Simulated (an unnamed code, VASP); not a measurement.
# W in VASP and in the unnamed code

INCAR

```
PREC = Accurate
ENCUT = 520
EDIFF = 1E-6
ISMEAR = 0
SIGMA = 0.15
LREAL = F
LASPH = T
NELM = 100
ALGO = Fast
ISIF = 2
LWAVE = F
LCHARG = F
GGA = PS
NBANDS = 13
```

Contents of KPOINTS:

```
regular mesh
0
Gamma
  28 28 28
```

POSCAR

```
W
1.0
    0.0000000000      1.8316005150      2.3810806695
    1.8316005150      0.0000000000      2.3810806695
    1.8316005150      1.8316005150      0.0000000000
W
1
Direct
    0.0000000000      0.0000000000      0.0000000000
```

Input for the unnamed code:

```yaml
crystal:
  lattice:
    - [0.0, 1.831600515, 2.3810806695]
    - [1.831600515, 0.0, 2.3810806695]
    - [1.831600515, 1.831600515, 0.0]
  atoms:
    - { symbol: W, position: [0.0, 0.0, 0.0] }
basis:
  ecutwfc: 420
kpoints:
  mp_grid: { grid: [28, 28, 28] }
hamiltonian:
  xc: pbesol
scf:
  occupations: { method: gaussian, width: 0.15 }
output:
  forces: true
  stress: true
  eigenvalues: true
```

Alike in both runs: task single point; functional PBEsol; k mesh 28 × 28 × 28; occupations gaussian, width 0.15 eV; no spin polarisation.

|  | VASP | unnamed code |
| --- | --- | --- |
| version | VASP 6.6.1 | unnamed code |
| potentials or method | VASP PAW PBE potentials, release 64 (W_sv) | scalar-relativistic, plane waves, PAW |
| plane-wave cutoff (eV) | 520 | 420 |
| valence electrons in the cell | 14 | 14 |

|  | VASP | unnamed code | unnamed code less VASP |
| --- | --- | --- | --- |
| gap on the k mesh at the Fermi level (eV) | none | none | - |
| pressure (GPa) | 4.3 | 3.4 | -0.84 |
| traceless stress, the component that is largest in VASP (GPa) | -16.79 | -16.30 | +0.488 |

VASP's potentials were made for PBE, not for PBEsol. A gap of «none» marks a metal or a gap that the smearing closes. The functional is the same, so the differences come from potentials, cutoffs and numerics.

Neither program's run includes spin-orbit coupling.

Time and hardware:

|  | VASP | unnamed code |
| --- | --- | --- |
| wall time | not given | 14 s |
| run on | 1 core | 1 thread |
| processor | AMD EPYC 9R45 (Zen 5) | Intel Xeon Platinum 8488C (Sapphire Rapids) |
| launch command | `mpirun -np 1 vasp_std > vasp.out` | `dft run input.yaml --threads 1 --pin off --max-ram 2560MiB --backend cpu --events-out ev --progress --plain --runs-dir out` |

Each time is that of a single run on a shared host, so it is rough. A run may also have computed things that aren't shown. The unnamed code was a development build.
